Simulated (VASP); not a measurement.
Input of a VASP 6.6.1 run:

File INCAR:

```
SYSTEM = ZnS
ALGO = Normal ; EDIFF = 1E-6
ENCUT = 500 ; GGA = PE
GGA_COMPAT = .FALSE. ; ISIF = 2
ISMEAR = 0 ; LASPH = .TRUE.
LCHARG = .FALSE. ; LREAL = .FALSE.
LWAVE = .FALSE. ; NBANDS = 16
NELM = 120 ; PREC = Accurate
SIGMA = 0.02
```

KPOINTS

```
k-points
0
G
  10 10 10
  0 0 0
```

POSCAR

```
ZnS
1.0
    0.0000000000      2.6375641889      2.6375641889
    2.6375641889      0.0000000000      2.6375641889
    2.6375641889      2.6375641889      0.0000000000
Zn S
1 1
Direct
    0.2500000000      0.2500000000      0.2500000000
    0.0000000000      0.0000000000      0.0000000000
```

Potentials or basis: VASP PAW PBE potentials, release 64 (Zn, S).

Command:

```bash
$ cat potpaw_PBE.64/Zn/POTCAR potpaw_PBE.64/S/POTCAR > POTCAR
$ mpirun -np 1 vasp_std > vasp.out
```

Q: Estimate the band gap on the k mesh.

A: 2.44 eV.

Q: What does it give for the pressure?

A: 8.2 GPa.

Caveat: the cell stands under pressure. Expect the measured gap to be larger: semilocal functionals such as PBE lack the derivative discontinuity.

The PBE single point behind this (2 atoms in its input) took 18 s on one MPI rank of Intel Xeon 8481C. The host was shared with other jobs.
